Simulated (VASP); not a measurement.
# Ni (Fm-3m) in VASP: further runs

Ni is run at these levels: PBE; tasks: single point.

Everything below comes from runs of VASP 6.6.1. Logs are shortened: lines on timing, memory, paths and dates and some standing lists are left out, and cuts for length are marked.

## 1. The cell of the first run

Symmetry: Fm-3m, No. 225, cubic system. The conventional cell has a = 3.524 Å, b = 3.524 Å, c = 3.524 Å, α = 90.00°, β = 90.00°, γ = 90.00°. Ni (site symmetry m-3m) has 12 Ni at 2.49 Å within 3.3 Å.

## 2. Single point, PBE

Input file INCAR:

```
SYSTEM = Ni
PREC = Accurate
ENCUT = 520
EDIFF = 1E-7
ISMEAR = 0
SIGMA = 0.05
LREAL = .False.
LASPH = .True.
NELM = 100
ALGO = Fast
ISIF = 2
LWAVE = .False.
LCHARG = .True.
GGA = PE
LELF = .True.
LVHAR = .True.
NBANDS = 11
```

Input file KPOINTS:

```
regular mesh
0
Gamma
  22 22 22
  0 0 0
```

Input file POSCAR:

```
Ni
1.0
    0.0000000000      1.7619350000      1.7619350000
    1.7619350000      0.0000000000      1.7619350000
    1.7619350000      1.7619350000      0.0000000000
Ni
1
Direct
    0.0000000000      0.0000000000      0.0000000000
```

Potentials or basis: VASP PAW PBE potentials, release 64 (Ni).

On the command line:

```bash
> cat potpaw_PBE.64/Ni/POTCAR > POTCAR
> mpirun -np 1 vasp_std > vasp.out
```

OUTCAR:

```text
SYSTEM = Ni
   PREC = Accurate
   ENCUT = 520
   EDIFF = 1E-7
   ISMEAR = 0
   LREAL = .False.
   LASPH = .True.
   NELM = 100
   ISIF = 2
   GGA = PE

 ion  position               nearest neighbor table
   1  0.000  0.000  0.000-

  LATTYP: Found a face centered cubic cell.
 ALAT       =     3.5238700000

  Lattice vectors:

 A1 = (   0.0000000000,   1.7619350000,   1.7619350000)
 A2 = (   1.7619350000,   0.0000000000,   1.7619350000)
 A3 = (   1.7619350000,   1.7619350000,   0.0000000000)

Analysis of symmetry for initial positions (statically):
=====================================================================
 Subroutine PRICEL returns:
 Original cell was already a primitive cell.

 Routine SETGRP: Setting up the symmetry group for a
 face centered cubic supercell.

 Subroutine GETGRP returns: Found 48 space group operations
 (whereof 48 operations were pure point group operations)
 out of a pool of 48 trial point group operations.

The static configuration has the point symmetry O_h .

Analysis of symmetry for dynamics (positions and initial velocities):
=====================================================================
 Subroutine PRICEL returns:
 Original cell was already a primitive cell.

 Routine SETGRP: Setting up the symmetry group for a
 face centered cubic supercell.

 Subroutine GETGRP returns: Found 48 space group operations
 (whereof 48 operations were pure point group operations)
 out of a pool of 48 trial point group operations.

The dynamic configuration has the point symmetry O_h .

 Subroutine INISYM returns: Found 48 space group operations
 (whereof 48 operations are pure point group operations),
 and found     1 'primitive' translations

----------------------------------------------------------------------------------------

                                     Primitive cell

  volume of cell :      10.9396

  direct lattice vectors                    reciprocal lattice vectors
     0.000000000  1.761935000  1.761935000    -0.283778914  0.283778914  0.283778914
     1.761935000  0.000000000  1.761935000     0.283778914 -0.283778914  0.283778914
     1.761935000  1.761935000  0.000000000     0.283778914  0.283778914 -0.283778914

  length of vectors
     2.491752373  2.491752373  2.491752373     0.491519496  0.491519496  0.491519496

  position of ions in fractional coordinates (direct lattice)
     0.000000000  0.000000000  0.000000000

  ion indices of the primitive-cell ions
   primitive index   ion index
                 1           1

----------------------------------------------------------------------------------------

 KPOINTS: regular mesh

Automatic generation of k-mesh.
 Grid dimensions read from file:
 generate k-points for:   22   22   22

 Generating k-lattice:

  Cartesian coordinates                     Fractional coordinates (reciprocal lattice)
    -0.012899042  0.012899042  0.012899042     0.045454545  0.000000000  0.000000000
     0.012899042 -0.012899042  0.012899042     0.000000000  0.045454545  0.000000000
     0.012899042  0.012899042 -0.012899042     0.000000000  0.000000000  0.045454545

  Length of vectors
     0.022341795  0.022341795  0.022341795

  Shift w.r.t. Gamma in fractional coordinates (k-lattice)
     0.000000000  0.000000000  0.000000000

 Subroutine IBZKPT returns following result:
 ===========================================

 Found    328 irreducible k-points:

 Following reciprocal coordinates:
            Coordinates               Weight
  0.000000  0.000000  0.000000      1.000000
  0.045455  0.000000  0.000000      8.000000
  0.090909  0.000000  0.000000      8.000000
  0.136364  0.000000  0.000000      8.000000
  0.181818  0.000000  0.000000      8.000000
  0.227273  0.000000  0.000000      8.000000
[... 16 lines left out ...]
  0.500000  0.045455  0.000000     24.000000
 -0.454545  0.045455  0.000000     24.000000
 [... further k-points ...]
   k-points           NKPTS =    328   k-points in BZ     NKDIM =    328   number of bands    NBANDS=     11
   number of dos      NEDOS =    301   number of ions     NIONS =      1
   total plane-waves  NPLWV =   8000
   dimension x,y,z NGX =    20 NGY =   20 NGZ =   20
   dimension x,y,z NGXF=    40 NGYF=   40 NGZF=   40
   ions per type =               1
   NGX,Y,Z   is equivalent  to a cutoff of  13.34, 13.34, 13.34 a.u.
   NGXF,Y,Z  is equivalent  to a cutoff of  26.69, 26.69, 26.69 a.u.
 SYSTEM =  Ni
   PREC   = accura    normal or accurate (medium, high low for compatibility)
   ISTART =      0    job   : 0-new  1-cont  2-samecut
   ICHARG =      2    charge: 1-file 2-atom 10-const
   ISPIN  =      1    spin polarized calculation?
   LNONCOLLINEAR =      F non collinear calculations
   LSORBIT =      F    spin-orbit coupling
   LASPH  =      T    aspherical Exc in radial PAW
   ENCUT  =  520.0 eV  38.22 Ry    6.18 a.u.   4.63  4.63  4.63*2*pi/ulx,y,z
   NELM   =    100;   NELMIN=  2; NELMDL= -5     # of ELM steps
   EDIFF  = 0.1E-06   stopping-criterion for ELM
   LREAL  =      F    real-space projection
   EDIFFG = 0.1E-05   stopping-criterion for IOM
   NSW    =      0    number of steps for IOM
   IBRION =     -1    ionic relax: 0-MD 1-quasi-New 2-CG
   NFREE  =      0    steps in history (QN), initial steepest desc. (CG)
   ISIF   =      2    stress and relaxation
   ISYM   =      2    0-nonsym 1-usesym 2-fastsym
   POTIM  = 0.5000    time-step for ionic-motion
   TEBEG  =    0.0;   TEEND  =   0.0 temperature during run
   PSTRESS=    0.0 pullay stress
   NELECT =      10.0000    total number of electrons
   NUPDOWN=      -1.0000    fix difference up-down
   EMIN   =  10.00;   EMAX   =-10.00  energy-range for DOS
   EFERMI =   0.00;   METHOD = LEGACY
   ISMEAR =     0;   SIGMA  =   0.05  broadening in eV -4-tet -1-fermi 0-gaus
   EFERMI_NEDOS =   21; number of points for ismear=-14 and -15
   IALGO  =     68    algorithm
   IMIX   =      4    mixing-type and parameters
     AMIX     =   0.40;   BMIX     =  1.00
     AMIX_MAG =   1.60;   BMIX_MAG =  1.00
  volume/ion in A,a.u.               =      10.94        73.82
  Fermi-wavevector in a.u.,A,eV,Ry     =   1.588821  3.002436 34.345893  2.524352
  Thomas-Fermi vector in A             =   2.687765
   LORBIT       =      0    0 simple, 1 ext, 2 COOP (PROOUT), +10 PAW based schemes
   GGA     = PE    functional components
   LHFCALC =     F    Hartree Fock is set to
   AEXX    =    0.0000 exact exchange contribution
   IVDW    =     0    specifies the selected vdW correction
   LEPSILON=     F    determine dielectric tensor
   LRPA    =     F    only Hartree local field effects (RPA)
 non-spin polarized calculation
 RMM-DIIS sequential band-by-band and
 Gauss-broadening in eV      SIGMA  =   0.05
  energy-cutoff  :      520.00
  volume of cell :       10.94
 maximum number of plane-waves:       306
   NGX =  9   NGY =  9   NGZ =  9

 number of electron      10.0000010 magnetization

 Free energy of the ion-electron system (eV)
  ---------------------------------------------------
  ext. energy  EPLUGINS =         0.00000000
  ---------------------------------------------------
  free energy    TOTEN  =        -5.41295991 eV

  energy without entropy =       -5.40684089  energy(sigma->0) =       -5.40990040

 E-fermi :   9.0881     XC(G=0): -13.2220

 val. band max:        9.0848258057   @ k =   0.4545   0.0909   0.0000
 cond. band min:       9.0886752390   @ k =   0.3636   0.2727   0.0909
 fundamental gap:      0.0038494333
 Fermi energy:         9.0881335953

 k-point     1 :       0.0000    0.0000    0.0000
  band No.  band energies     occupation
      1       0.3090      2.00000
      2       7.2709      2.00000
      3       7.2709      2.00000
      4       7.2709      2.00000
      5       8.3593      2.00000
      6       8.3593      2.00000
      7      32.8930      0.00000
      8      36.7856      0.00000
      9      36.7856      0.00000
     10      36.7856      0.00000
     11      39.7683      0.00000

 k-point     2 :       0.0455    0.0000    0.0000
  band No.  band energies     occupation
      1       0.3897      2.00000
      2       7.2487      2.00000
      3       7.2895      2.00000
      4       7.2895      2.00000
      5       8.3512      2.00000
      6       8.3512      2.00000
      7      32.6699      0.00000
      8      35.5939      0.00000
      9      36.5854      0.00000
     10      36.5854      0.00000
     11      40.0618      0.00000

 k-point     3 :       0.0909    0.0000    0.0000
  band No.  band energies     occupation
      1       0.6297      2.00000
      2       7.1859      2.00000
      3       7.3404      2.00000
      4       7.3404      2.00000
      5       8.3314      2.00000
      6       8.3314      2.00000
      7      31.5606      0.00000
      8      34.3199      0.00000
      9      36.1456      0.00000
     10      36.1456      0.00000
     11      40.8043      0.00000

 k-point     4 :       0.1364    0.0000    0.0000
  band No.  band energies     occupation
      1       1.0220      2.00000
      2       7.0947      2.00000
      3       7.4079      2.00000
      4       7.4079      2.00000
      5       8.3153      2.00000
      6       8.3153      2.00000
      7      29.4925      0.00000
      8      33.8484      0.00000
      9      35.6622      0.00000
     10      35.6622      0.00000
     11      40.8640      0.00000
[... 239 lines left out ...]
 k-point    22 :       0.4545    0.0455    0.0000
  band No.  band energies     occupation
      1       4.6889      2.00000
      2       7.2074      2.00000
      3       7.2831      2.00000
      4       8.1547      2.00000
      5       9.0703      1.38536
      6       9.3763      0.00000
      7      16.0197      0.00000
      8      31.1662      0.00000
      9      32.8940      0.00000
     10      33.6943      0.00000
     11      37.5029      0.00000

 k-point    23 :       0.5000    0.0455    0.0000
  band No.  band energies     occupation
      1       4.7657      2.00000
      2       7.1884      2.00000
      3       7.2586      2.00000
      4       8.4342      2.00000
      5       9.0911      0.93237
      6       9.6652      0.00000
      7      15.2098      0.00000
      8      31.0160      0.00000
      9      33.2026      0.00000
     10      33.2736      0.00000
     11      37.5778      0.00000

 k-point    24 :      -0.4545    0.0455    0.0000
  band No.  band energies     occupation
      1       4.7516      2.00000
      2       7.1970      2.00000
      3       7.2592      2.00000
      4       8.3925      2.00000
      5       9.0506      1.71208
      6       9.6153      0.00000
      7      15.3843      0.00000
      8      30.9501      0.00000
      9      33.0486      0.00000
     10      33.6673      0.00000
     11      37.2244      0.00000

 [... further k-points ...]

------------------------ aborting loop because EDIFF is reached ----------------------------------------

  FORCE on cell =-STRESS in cart. coord.  units (eV):
  Direction    XX          YY          ZZ          XY          YZ          ZX
  --------------------------------------------------------------------------------------
  -------------------------------------------------------------------------------------
  Total       -0.1469959     -0.1469959     -0.1469959      0.0000000      0.0000000      0.0000000
  in kB      -21.5286213    -21.5286213    -21.5286213      0.0000000      0.0000000      0.0000000
  external PRESSURE =     -21.5286213 kB  Pullay stress =       0.0000000 kB

 VOLUME and BASIS-vectors are now :
 -----------------------------------------------------------------------------
  energy-cutoff  :      520.00
  volume of cell :       10.94
      direct lattice vectors                 reciprocal lattice vectors
     0.000000000  1.761935000  1.761935000    -0.283778914  0.283778914  0.283778914
     1.761935000  0.000000000  1.761935000     0.283778914 -0.283778914  0.283778914
     1.761935000  1.761935000  0.000000000     0.283778914  0.283778914 -0.283778914

 POSITION                                       TOTAL-FORCE (eV/Angst)
 -----------------------------------------------------------------------------------
      0.00000      0.00000      0.00000         0.000000      0.000000      0.000000
 -----------------------------------------------------------------------------------
    total drift:                                0.000000      0.000000      0.000000

  FREE ENERGIE OF THE ION-ELECTRON SYSTEM (eV)
  ---------------------------------------------------
  free  energy   TOTEN  =        -5.4129599058 eV

  energy  without entropy=       -5.4068408943  energy(sigma->0) =       -5.40990040
```

It took 81 s on 1 thread of Intel Xeon 8259CL, shared host; peak memory 0.16 GiB.

What came out:

```yaml
Free_energy: -5.4130 eV
Pressure: -2.2 GPa
Band_gap_on_the_k_mesh: zero (bands 5 and 6 overlap by 0.96 eV)
```

Caveat: the run has no spin polarisation. Spin polarisation is off, so any magnetic state and its effect on volume and gap are missing.

## 3. Single point, PBE (11.04 Å³/atom)

This run uses another cell than the first one, of 11.04 Å³/atom.

Input file INCAR:

```
PREC = Accurate
ENCUT = 520
EDIFF = 1E-6
ISMEAR = 0
SIGMA = 0.05
LREAL = F
LASPH = T
NELM = 60
ALGO = Normal
ISIF = 2
LWAVE = F
LCHARG = F
GGA = PE
NBANDS = 11
```

Input file KPOINTS:

```
Automatic mesh
0
Gamma
  22 22 22
```

Input file POSCAR:

```
Ni
1.0
    0.0000000000      1.7670580031      1.7670580031
    1.7670580031      0.0000000000      1.7670580031
    1.7670580031      1.7670580031      0.0000000000
Ni
1
Direct
    0.0000000000      0.0000000000      0.0000000000
```

Potentials or basis: VASP PAW PBE potentials, release 64 (Ni).

On the command line:

```bash
> cat potpaw_PBE.64/Ni/POTCAR > POTCAR
> mpirun -np 1 vasp_std > vasp.out
```

Run time: 57 s. Hardware: 1 thread of Intel Xeon 8259CL, shared host; peak memory 0.16 GiB.

Results (log left out):

```
Free energy            : -5.4112 eV
Pressure               : -3.8 GPa
Band gap on the k mesh : zero (bands 5 and 6 overlap by 0.94 eV)
```

Levels at points of the mesh, in eV from the Fermi level:
```csv
k point,band 2,band 3,band 4,band 5,band 6,band 7,band 8,band 9
"(0.00, 0.00, 0.00)",-1.79,-1.79,-1.79,-0.72,-0.72,23.73,27.56,27.56
"(0.50, 0.00, 0.00)",-1.84,-1.84,-0.09,0.00,0.00,5.99,22.24,24.68
"(0.50, 0.50, 0.00)",-3.59,-0.01,0.18,0.18,2.63,9.43,14.91,14.91
```

Caveat: the cell stands under tension; the run has no spin polarisation.
